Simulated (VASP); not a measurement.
# TiSe (Pm-3m) in VASP: a series of runs

The runs below take TiSe through single point, relaxation of cell and atoms, with PBE.

All numbers are computed with VASP 6.6.1; they aren't measurements. Logs are shortened: lines on timing, memory, paths and dates and some standing lists are left out, and cuts for length are marked.

## (1) The cell of the first run

Symmetry: Pm-3m, No. 221, cubic system. Conventional cell: a = 3.204 Å, b = 3.204 Å, c = 3.204 Å, α = 90.00°, β = 90.00°, γ = 90.00°. Within 3.7 Å of Ti (site symmetry m-3m) lie 8 Se at 2.77 Å and 6 Ti at 3.20 Å. Within 3.7 Å of Se (site symmetry m-3m) lie 8 Ti at 2.77 Å and 6 Se at 3.20 Å.

The cell was generated, and may not be a known phase.

## (2) Single point, PBE

File INCAR:

```
SYSTEM = TiSe
PREC     = Accurate       ! precision mode
ENCUT    = 520            ! plane-wave cutoff, eV
EDIFF    = 1E-6           ! SCF threshold, eV
ISMEAR   = 0              ! smearing method
SIGMA    = 0.1            ! smearing width, eV
LREAL    = .FALSE.        ! projectors in reciprocal space
LASPH    = .TRUE.         ! aspherical terms in the spheres
NELM     = 80             ! most SCF steps
ALGO     = Normal         ! electronic algorithm
ISIF     = 2              ! what is computed and relaxed
LWAVE    = .FALSE.        ! write WAVECAR
LCHARG   = .FALSE.        ! write CHGCAR
GGA      = PE             ! functional
NBANDS   = 16             ! bands
```

File KPOINTS:

```
regular mesh
0
G
  18 18 18
  0 0 0
```

File POSCAR:

```
TiSe
1.0
    3.2035938166      0.0000000000      0.0000000000
    0.0000000000      3.2035938166      0.0000000000
    0.0000000000      0.0000000000      3.2035938166
Ti Se
1 1
Direct
    0.0000000000      0.0000000000      0.0000000000
    0.5000000000      0.5000000000      0.5000000000
```

Potentials or basis: VASP PAW PBE potentials, release 64 (Ti_sv, Se).

On the command line:

```console
cat potpaw_PBE.64/Ti_sv/POTCAR potpaw_PBE.64/Se/POTCAR > POTCAR
mpirun -np 1 vasp_std > vasp.out
```

OUTCAR:

```text
SYSTEM = TiSe
   PREC = Accurate
   ENCUT = 520
   EDIFF = 1E-6
   ISMEAR = 0
   LREAL = .FALSE.
   LASPH = .TRUE.
   NELM = 80
   ISIF = 2
   GGA = PE

 ion  position               nearest neighbor table
   1  0.000  0.000  0.000-   2 2.77   2 2.77   2 2.77   2 2.77   2 2.77   2 2.77   2 2.77   2 2.77

   2  0.500  0.500  0.500-   1 2.77   1 2.77   1 2.77   1 2.77   1 2.77   1 2.77   1 2.77   1 2.77

  LATTYP: Found a simple cubic cell.
 ALAT       =     3.2035938166

  Lattice vectors:

 A1 = (   3.2035938166,   0.0000000000,   0.0000000000)
 A2 = (   0.0000000000,   3.2035938166,   0.0000000000)
 A3 = (   0.0000000000,   0.0000000000,   3.2035938166)

Analysis of symmetry for initial positions (statically):
=====================================================================
 Subroutine PRICEL returns:
 Original cell was already a primitive cell.

 Routine SETGRP: Setting up the symmetry group for a
 simple cubic supercell.

 Subroutine GETGRP returns: Found 48 space group operations
 (whereof 48 operations were pure point group operations)
 out of a pool of 48 trial point group operations.

The static configuration has the point symmetry O_h .

Analysis of symmetry for dynamics (positions and initial velocities):
=====================================================================
 Subroutine PRICEL returns:
 Original cell was already a primitive cell.

 Routine SETGRP: Setting up the symmetry group for a
 simple cubic supercell.

 Subroutine GETGRP returns: Found 48 space group operations
 (whereof 48 operations were pure point group operations)
 out of a pool of 48 trial point group operations.

The dynamic configuration has the point symmetry O_h .

 Subroutine INISYM returns: Found 48 space group operations
 (whereof 48 operations are pure point group operations),
 and found     1 'primitive' translations

----------------------------------------------------------------------------------------

                                     Primitive cell

  volume of cell :      32.8785

  direct lattice vectors                    reciprocal lattice vectors
     3.203593817  0.000000000  0.000000000     0.312149435  0.000000000  0.000000000
     0.000000000  3.203593817  0.000000000     0.000000000  0.312149435  0.000000000
     0.000000000  0.000000000  3.203593817     0.000000000  0.000000000  0.312149435

  length of vectors
     3.203593817  3.203593817  3.203593817     0.312149435  0.312149435  0.312149435

  position of ions in fractional coordinates (direct lattice)
     0.000000000  0.000000000  0.000000000
     0.500000000  0.500000000  0.500000000

  ion indices of the primitive-cell ions
   primitive index   ion index
                 1           1
                 2           2

----------------------------------------------------------------------------------------

 KPOINTS: regular mesh

Automatic generation of k-mesh.
 Grid dimensions read from file:
 generate k-points for:   18   18   18

 Generating k-lattice:

  Cartesian coordinates                     Fractional coordinates (reciprocal lattice)
     0.017341635  0.000000000  0.000000000     0.055555556  0.000000000  0.000000000
     0.000000000  0.017341635  0.000000000     0.000000000  0.055555556  0.000000000
     0.000000000  0.000000000  0.017341635     0.000000000  0.000000000  0.055555556

  Length of vectors
     0.017341635  0.017341635  0.017341635

  Shift w.r.t. Gamma in fractional coordinates (k-lattice)
     0.000000000  0.000000000  0.000000000

 Subroutine IBZKPT returns following result:
 ===========================================

 Found    220 irreducible k-points:

 Following reciprocal coordinates:
            Coordinates               Weight
  0.000000  0.000000  0.000000      1.000000
  0.055556  0.000000  0.000000      6.000000
  0.111111  0.000000  0.000000      6.000000
  0.166667  0.000000  0.000000      6.000000
  0.222222  0.000000  0.000000      6.000000
  0.277778  0.000000  0.000000      6.000000
[... 16 lines left out ...]
  0.277778  0.111111  0.000000     24.000000
  0.333333  0.111111  0.000000     24.000000
 [... further k-points ...]
   k-points           NKPTS =    220   k-points in BZ     NKDIM =    220   number of bands    NBANDS=     16
   number of dos      NEDOS =    301   number of ions     NIONS =      2
   total plane-waves  NPLWV =  13824
   dimension x,y,z NGX =    24 NGY =   24 NGZ =   24
   dimension x,y,z NGXF=    48 NGYF=   48 NGZF=   48
   ions per type =               1   1
   NGX,Y,Z   is equivalent  to a cutoff of  12.45, 12.45, 12.45 a.u.
   NGXF,Y,Z  is equivalent  to a cutoff of  24.91, 24.91, 24.91 a.u.
 SYSTEM =  TiSe
   PREC   = accura    normal or accurate (medium, high low for compatibility)
   ISTART =      0    job   : 0-new  1-cont  2-samecut
   ICHARG =      2    charge: 1-file 2-atom 10-const
   ISPIN  =      1    spin polarized calculation?
   LNONCOLLINEAR =      F non collinear calculations
   LSORBIT =      F    spin-orbit coupling
   LASPH  =      T    aspherical Exc in radial PAW
   ENCUT  =  520.0 eV  38.22 Ry    6.18 a.u.   5.96  5.96  5.96*2*pi/ulx,y,z
   NELM   =     80;   NELMIN=  2; NELMDL= -5     # of ELM steps
   EDIFF  = 0.1E-05   stopping-criterion for ELM
   LREAL  =      F    real-space projection
   EDIFFG = 0.1E-04   stopping-criterion for IOM
   NSW    =      0    number of steps for IOM
   IBRION =     -1    ionic relax: 0-MD 1-quasi-New 2-CG
   NFREE  =      0    steps in history (QN), initial steepest desc. (CG)
   ISIF   =      2    stress and relaxation
   ISYM   =      2    0-nonsym 1-usesym 2-fastsym
   POTIM  = 0.5000    time-step for ionic-motion
   TEBEG  =    0.0;   TEEND  =   0.0 temperature during run
   PSTRESS=    0.0 pullay stress
   NELECT =      18.0000    total number of electrons
   NUPDOWN=      -1.0000    fix difference up-down
   EMIN   =  10.00;   EMAX   =-10.00  energy-range for DOS
   EFERMI =   0.00;   METHOD = LEGACY
   ISMEAR =     0;   SIGMA  =   0.10  broadening in eV -4-tet -1-fermi 0-gaus
   EFERMI_NEDOS =   21; number of points for ismear=-14 and -15
   IALGO  =     38    algorithm
   IMIX   =      4    mixing-type and parameters
     AMIX     =   0.40;   BMIX     =  1.00
     AMIX_MAG =   1.60;   BMIX_MAG =  1.00
  volume/ion in A,a.u.               =      16.44       110.94
  Fermi-wavevector in a.u.,A,eV,Ry     =   1.339250  2.530815 24.403270  1.793590
  Thomas-Fermi vector in A             =   2.467656
   LORBIT       =      0    0 simple, 1 ext, 2 COOP (PROOUT), +10 PAW based schemes
   GGA     = PE    functional components
   LHFCALC =     F    Hartree Fock is set to
   AEXX    =    0.0000 exact exchange contribution
   IVDW    =     0    specifies the selected vdW correction
   LEPSILON=     F    determine dielectric tensor
   LRPA    =     F    only Hartree local field effects (RPA)
 non-spin polarized calculation
 Gauss-broadening in eV      SIGMA  =   0.10
  energy-cutoff  :      520.00
  volume of cell :       32.88
 maximum number of plane-waves:       912
 NGX is ok and might be reduce to    24
   NGX = 11   NGY = 11   NGZ = 11

 number of electron      17.9999992 magnetization

 Free energy of the ion-electron system (eV)
  ---------------------------------------------------
  ext. energy  EPLUGINS =         0.00000000
  ---------------------------------------------------
  free energy    TOTEN  =       -13.03164098 eV

  energy without entropy =      -13.02795993  energy(sigma->0) =      -13.02980045

 E-fermi :   9.2788     XC(G=0): -11.6288

 val. band max:        9.2786073024   @ k =   0.2778   0.2778   0.2778
 cond. band min:       9.3092306835   @ k =   0.2222   0.1667   0.1667
 fundamental gap:      0.0306233811
 Fermi energy:         9.2787638179

 k-point     1 :       0.0000    0.0000    0.0000
  band No.  band energies     occupation
      1     -48.1967      2.00000
      2     -24.4049      2.00000
      3     -24.4049      2.00000
      4     -24.4049      2.00000
      5      -6.7054      2.00000
      6       7.3848      2.00000
[... 8 lines left out ...]
     15      17.3342      0.00000
     16      17.3342      0.00000

 k-point     2 :       0.0556    0.0000    0.0000
  band No.  band energies     occupation
      1     -48.1963      2.00000
      2     -24.4098      2.00000
      3     -24.4044      2.00000
      4     -24.4044      2.00000
      5      -6.6719      2.00000
      6       6.7245      2.00000
[... 8 lines left out ...]
     15      17.2722      0.00000
     16      17.4500      0.00000

 k-point     3 :       0.1111    0.0000    0.0000
  band No.  band energies     occupation
      1     -48.1951      2.00000
      2     -24.4242      2.00000
      3     -24.4030      2.00000
      4     -24.4030      2.00000
      5      -6.5733      2.00000
      6       5.8502      2.00000
[... 8 lines left out ...]
     15      17.0925      0.00000
     16      17.8112      0.00000

 k-point     4 :       0.1667    0.0000    0.0000
  band No.  band energies     occupation
      1     -48.1933      2.00000
      2     -24.4462      2.00000
      3     -24.4009      2.00000
      4     -24.4009      2.00000
      5      -6.4149      2.00000
      6       4.9101      2.00000
[... 8 lines left out ...]
     15      16.8142      0.00000
     16      18.4289      0.00000

 k-point     5 :       0.2222    0.0000    0.0000
  band No.  band energies     occupation
      1     -48.1911      2.00000
      2     -24.4731      2.00000
      3     -24.3983      2.00000
      4     -24.3983      2.00000
      5      -6.2065      2.00000
      6       3.9803      2.00000
[... 8 lines left out ...]
     15      16.4684      0.00000
     16      19.2108      0.00000

 k-point     6 :       0.2778    0.0000    0.0000
  band No.  band energies     occupation
      1     -48.1888      2.00000
      2     -24.5015      2.00000
      3     -24.3956      2.00000
      4     -24.3956      2.00000
      5      -5.9639      2.00000
      6       3.1165      2.00000
[... 8 lines left out ...]
     15      16.0950      0.00000
     16      19.7788      0.00000

 k-point     7 :       0.3333    0.0000    0.0000
  band No.  band energies     occupation
      1     -48.1866      2.00000
      2     -24.5281      2.00000
      3     -24.3930      2.00000
      4     -24.3930      2.00000
      5      -5.7107      2.00000
      6       2.3650      2.00000
[... 8 lines left out ...]
     15      15.7387      0.00000
     16      19.1531      0.00000

 k-point     8 :       0.3889    0.0000    0.0000
  band No.  band energies     occupation
      1     -48.1848      2.00000
      2     -24.5497      2.00000
      3     -24.3909      2.00000
      4     -24.3909      2.00000
      5      -5.4805      2.00000
      6       1.7721      2.00000
[... 8 lines left out ...]
     15      15.4434      0.00000
     16      18.4445      0.00000

 k-point     9 :       0.4444    0.0000    0.0000
  band No.  band energies     occupation
      1     -48.1836      2.00000
      2     -24.5638      2.00000
      3     -24.3895      2.00000
      4     -24.3895      2.00000
      5      -5.3154      2.00000
      6       1.3871      2.00000
[... 8 lines left out ...]
     15      15.2479      0.00000
     16      17.9689      0.00000
[... 172 lines left out ...]
 k-point    19 :       0.5000    0.0556    0.0000
  band No.  band energies     occupation
      1     -48.1828      2.00000
      2     -24.5679      2.00000
      3     -24.3937      2.00000
      4     -24.3887      2.00000
      5      -5.2359      2.00000
      6       1.2952      2.00000
[... 8 lines left out ...]
     15      15.4219      0.00000
     16      17.0771      0.00000

 k-point    20 :       0.1111    0.1111    0.0000
  band No.  band energies     occupation
      1     -48.1936      2.00000
      2     -24.4237      2.00000
      3     -24.4207      2.00000
      4     -24.4012      2.00000
      5      -6.4456      2.00000
      6       5.8796      2.00000
[... 8 lines left out ...]
     15      17.2993      0.00000
     16      17.9025      0.00000

 k-point    21 :       0.1667    0.1111    0.0000
  band No.  band energies     occupation
      1     -48.1918      2.00000
      2     -24.4442      2.00000
      3     -24.4198      2.00000
      4     -24.3991      2.00000
      5      -6.2925      2.00000
      6       4.9821      2.00000
[... 8 lines left out ...]
     15      17.2113      0.00000
     16      18.4210      0.00000

 k-point    22 :       0.2222    0.1111    0.0000
  band No.  band energies     occupation
      1     -48.1896      2.00000
      2     -24.4707      2.00000
      3     -24.4170      2.00000
      4     -24.3966      2.00000
      5      -6.0915      2.00000
      6       4.0756      2.00000
[... 8 lines left out ...]
     15      16.9852      0.00000
     16      19.0543      0.00000

 k-point    23 :       0.2778    0.1111    0.0000
  band No.  band energies     occupation
      1     -48.1872      2.00000
      2     -24.4989      2.00000
      3     -24.4140      2.00000
      4     -24.3939      2.00000
      5      -5.8579      2.00000
      6       3.2332      2.00000
[... 8 lines left out ...]
     15      16.7311      0.00000
     16      18.4014      0.00000

 k-point    24 :       0.3333    0.1111    0.0000
  band No.  band energies     occupation
      1     -48.1850      2.00000
      2     -24.5252      2.00000
      3     -24.4112      2.00000
      4     -24.3914      2.00000
      5      -5.6151      2.00000
      6       2.5010      2.00000
[... 8 lines left out ...]
     15      16.5132      0.00000
     16      17.5514      0.00000

 [... further k-points ...]
[... 5 lines left out ...]
  --------------------------------------------------------------------------------------
  -------------------------------------------------------------------------------------
  Total        0.0297844      0.0297844      0.0297844      0.0000000      0.0000000     -0.0000000
  in kB        1.4514017      1.4514017      1.4514017      0.0000000      0.0000000     -0.0000000
  external PRESSURE =       1.4514017 kB  Pullay stress =       0.0000000 kB

 VOLUME and BASIS-vectors are now :
 -----------------------------------------------------------------------------
  energy-cutoff  :      520.00
  volume of cell :       32.88
      direct lattice vectors                 reciprocal lattice vectors
     3.203593817  0.000000000  0.000000000     0.312149435  0.000000000  0.000000000
     0.000000000  3.203593817  0.000000000     0.000000000  0.312149435  0.000000000
     0.000000000  0.000000000  3.203593817     0.000000000  0.000000000  0.312149435

 POSITION                                       TOTAL-FORCE (eV/Angst)
 -----------------------------------------------------------------------------------
      0.00000      0.00000      0.00000         0.000000      0.000000      0.000000
      1.60180      1.60180      1.60180         0.000000      0.000000      0.000000
 -----------------------------------------------------------------------------------
    total drift:                                0.000000      0.000000      0.000000

  FREE ENERGIE OF THE ION-ELECTRON SYSTEM (eV)
  ---------------------------------------------------
  free  energy   TOTEN  =       -13.0316409778 eV

  energy  without entropy=      -13.0279599261  energy(sigma->0) =      -13.02980045
```

Wall time 75 s (1 thread of Intel Xeon 8259CL, shared host); peak memory 0.24 GiB.

What came out:

```yaml
Free_energy: -13.0316 eV
Pressure: 0.1 GPa
Band_gap_on_the_k_mesh: zero (bands 9 and 10 overlap by 3.92 eV)
```

(Part 1 of 2 ends here.)

The gap in the log of VASP goes by the Fermi energy; the results here count the filled bands.